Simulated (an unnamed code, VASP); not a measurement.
## Rh in VASP and in the unnamed code

Contents of POSCAR:

```
Rh
1.0
    2.6958972193      0.0000000000      0.0000000000
   -1.3479486097      2.3347154779      0.0000000000
    0.0000000000      0.0000000000     27.2494191136
Rh
4
Direct
    0.3333333333      0.6666666667      0.5304471531
    0.0000000000      1.0000000000      0.6119104916
    0.6666666667      0.3333333333      0.6911014747
    0.3333333333      0.6666666667      0.7694781731
```

The input INCAR.step1:

```
SYSTEM = Rh
PREC = Accurate ; ENCUT = 440
ISMEAR = 1 ; SIGMA = 0.1
LREAL = .False. ; LASPH = .True.
NELM = 120 ; LDIPOL = .True.
IDIPOL = 3 ; DIPOL = 0.5 0.5 0.651
NBANDS = 38 ; GGA = PE
ALGO = Normal ; EDIFF = 1E-5
LWAVE = .True. ; LCHARG = .False.
GGA_COMPAT = .False. ; NELMDL = -8
```

INCAR.step2

```
SYSTEM = Rh
PREC = Accurate ; ENCUT = 440
EDIFF = 1E-6 ; ISMEAR = 1
SIGMA = 0.1 ; LREAL = .False.
LASPH = .True. ; NELM = 120
ALGO = Normal ; ISIF = 2
LWAVE = .False. ; LCHARG = .False.
LDIPOL = .True. ; IDIPOL = 3
DIPOL = 0.5 0.5 0.651 ; METAGGA = R2SCAN
LMIXTAU = .True. ; LUSE_VDW = .True.
IVDW_NL = 2 ; BPARAM = 11.95
CPARAM = 0.0093 ; NBANDS = 38
ISTART = 1 ; GGA_COMPAT = .False.
```

Contents of KPOINTS:

```
regular mesh
0
Gamma
  18 18 1
  0 0 0
```

Input for the unnamed code:

```yaml
crystal:
  lattice:
    - [2.6958972193, 0.0, 0.0]
    - [-1.3479486097, 2.3347154779, 0.0]
    - [0.0, 0.0, 27.2494191136]
  atoms:
    - { symbol: Rh, position: [0.3333333333, 0.6666666667, 0.5304471531] }
    - { symbol: Rh, position: [0.0, 1.0, 0.6119104916] }
    - { symbol: Rh, position: [0.6666666667, 0.3333333333, 0.6911014747] }
    - { symbol: Rh, position: [0.3333333333, 0.6666666667, 0.7694781731] }
basis:
  ecutwfc: 500
kpoints:
  mp_grid: { grid: [18, 18, 1] }
hamiltonian:
  xc: r2scan
  dispersion: rvv10
  pseudopotentials: { kind: paw, paw: { folder: soft_1 } }
scf:
  occupations: { method: methfessel_paxton, width: 0.1 }
  n_extra_bands: 8
  max_iter: 160
output:
  forces: true
  eigenvalues: true
  write_density: true
  write_potential: true
  elf: true
  volumetric_format: npy
efield:
  axis: 3
  dipole_correction: true
```

Alike in both runs: task single point; functional r2SCAN; dispersion rVV10; k mesh 18 × 18 × 1; occupations methfessel-paxton of order 1, width 0.1 eV; no spin polarisation.

|  | VASP | unnamed code |
| --- | --- | --- |
| version | VASP 6.6.1 | unnamed code |
| potentials or method | VASP PAW PBE potentials, release 64 (Rh_pv) | scalar-relativistic, plane waves, PAW |
| plane-wave cutoff (eV) | 440 | 500 |
| valence electrons in the cell | 60 | 68 |

```tsv
	VASP	unnamed code	unnamed code less VASP
gap on the k mesh at the Fermi level (eV)	none	none	-
rms of the force components (eV/Å)	0.203	0.208	+0.0048
```

VASP's potentials were made for PBE, not for r2SCAN. Atom by atom the forces differ by 0.026 eV/Å (rms over components). A gap of «none» marks a metal or a gap that the smearing closes. VASP's potentials hold 60 valence electrons a cell and the unnamed code's 68, so a difference there can come from the potentials and not from the codes. The unnamed code's warnings: xc potential rough in thin density.

Run times:

- unnamed code: 26 s of wall time on 4 threads of an Intel Xeon Platinum 8259CL (Skylake/Cascade Lake), started by `dft run input.yaml --threads 4 --pin off --max-ram 10240MiB --backend cpu --events-out ev --progress --plain --runs-dir out`.

Each time is that of a single run on a shared host, so it is rough. A time includes anything else that the run computed. The unnamed code was a development build. These times show the scale of the cost.
